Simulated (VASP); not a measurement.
Si3Te:

```
Si Te
1.0
     4.29338    0.00000    0.00000
     0.00000    4.29338    0.00000
     0.00000    0.00000    4.29338
Si Te
3 1
Direct
  0.00000 0.50000 0.50000
  0.50000 0.00000 0.50000
  0.50000 0.50000 0.00000
  0.00000 0.00000 0.00000
```

```yaml
Program: VASP 6.6.1
Task: relaxation of cell and atoms
Functional: r2SCAN
Potentials_or_basis: VASP PAW PBE potentials, release 64 (Si, Te)
Cutoff: 550 eV
k_mesh: 4 × 4 × 4
Occupations: fermi-dirac, width 0.1 eV
Spin: no spin polarisation
```

At the start: pressure -2.1 GPa; volume 19.79 Å³/atom.

Problem. Where does the relaxation end?

Solution. Over 3 steps the energy falls by 5.0 meV/atom and the volume is 19.07 Å³/atom (-3.6 %); space group Pm-3m (No. 221, to 0.1 Å) before and after.

Step by step:
| step | energy change (eV) | largest force (eV/Å) | pressure (GPa) | volume (Å³) |
| --- | --- | --- | --- | --- |
| 1 | 0.0000 | 0.0000 | -2.15 | 79.14 |
| 2 | -0.0199 | 0.0000 | 0.11 | 76.14 |
| 3 | -0.0200 | 0.0000 | -0.01 | 76.27 |

Final structure:
```
Si Te
1.0
     4.24087    0.00000    0.00000
     0.00000    4.24087    0.00000
     0.00000    0.00000    4.24087
Si Te
3 1
Cartesian
  0.0000 2.1204 2.1204
  2.1204 0.0000 2.1204
  2.1204 2.1204 0.0000
  0.0000 0.0000 0.0000
```

Caveat: the k points lie up to 0.37 Å⁻¹ apart in the final cell, too coarse for converged energies and pressures of a metal; the PAW data sets were made with another functional, which shifts forces and pressure a little.

Cost: the r2SCAN cell relaxation behind this (4 atoms in its input) took 3.1 min (wall time) on one MPI rank of Intel Xeon (Emerald Rapids). Launch command: `mpirun -np 1 vasp_std > vasp.out`. The host was shared with other jobs.
